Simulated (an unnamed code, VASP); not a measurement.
## TePt in VASP and in the unnamed code

The input INCAR:

```
ALGO = Normal
EDIFF = 1E-6
ENCUT = 520
GGA = PS
ISIF = 2
ISMEAR = -1
LASPH = T
LCHARG = F
LREAL = F
LWAVE = F
NBANDS = 24
NELM = 60
PREC = Accurate
SIGMA = 0.05
```

KPOINTS

```
k-points
0
Gamma
  7 7 5
```

Contents of POSCAR:

```
TePt
1.0
    4.3464869437      0.0000000000      0.0000000000
   -2.1732434718      3.7641681104      0.0000000000
    0.0000000000      0.0000000000      5.7728143092
Pt Te
2 2
Direct
    0.0000000000      0.0000000000      0.0000000000
    0.0000000000      0.0000000000      0.5000000000
    0.3333333333      0.6666666667      0.2500000000
    0.6666666667      0.3333333333      0.7500000000
```

input.yaml

```yaml
crystal:
  lattice:
    - [4.3464869437, 0.0, 0.0]
    - [-2.1732434718, 3.7641681104, 0.0]
    - [0.0, 0.0, 5.7728143092]
  atoms:
    - { symbol: Pt, position: [0.0, 0.0, 0.0] }
    - { symbol: Pt, position: [0.0, 0.0, 0.5] }
    - { symbol: Te, position: [0.3333333333, 0.6666666667, 0.25] }
    - { symbol: Te, position: [0.6666666667, 0.3333333333, 0.75] }
kpoints:
  mp_grid: { grid: [7, 7, 5] }
scf:
  occupations: { method: fermi_dirac, width: 0.05 }
hamiltonian:
  xc: pbesol
  pseudopotentials: { kind: all_electron, lapw: { basis_error: 0.001 } }
output:
  forces: true
  stress: true
  eigenvalues: true
```

Change from the starting cell: volume scaled by 1.06.

Alike in both runs: task single point; functional PBEsol; k mesh 7 × 7 × 5; occupations fermi-dirac, width 0.05 eV; no spin polarisation.

```csv
,VASP,unnamed code
version,VASP 6.6.1,unnamed code
potentials or method,"VASP PAW PBE potentials, release 64 (Pt, Te), cutoff 520 eV","all-electron LAPW, scalar-relativistic"
```

```tsv
	VASP	unnamed code	unnamed code less VASP
gap on the k mesh at the Fermi level (eV)	none	none	-
pressure (GPa)	-10.6	-10.5	+0.14
traceless stress, the component that is largest in VASP (GPa)	-1.17	-1.18	-0.004
```

VASP's potentials were made for PBE, not for PBEsol. A gap of «none» marks a metal or a gap that the smearing closes. The unnamed code ran all-electron here, and VASP with PAW potentials.

Neither program's run includes spin-orbit coupling.

Time and hardware:

- unnamed code: 24 s of wall time on 2 threads of an Arm Neoverse V1, started by `dft run input.yaml --threads 2 --pin off --max-ram 8192MiB --backend cpu --events-out ev --progress --plain --runs-dir out`.

Each time is that of a single run on a host shared with other jobs, which can slow it. A time includes anything else that the run computed. The unnamed code was a development build. These times show the scale of the cost.
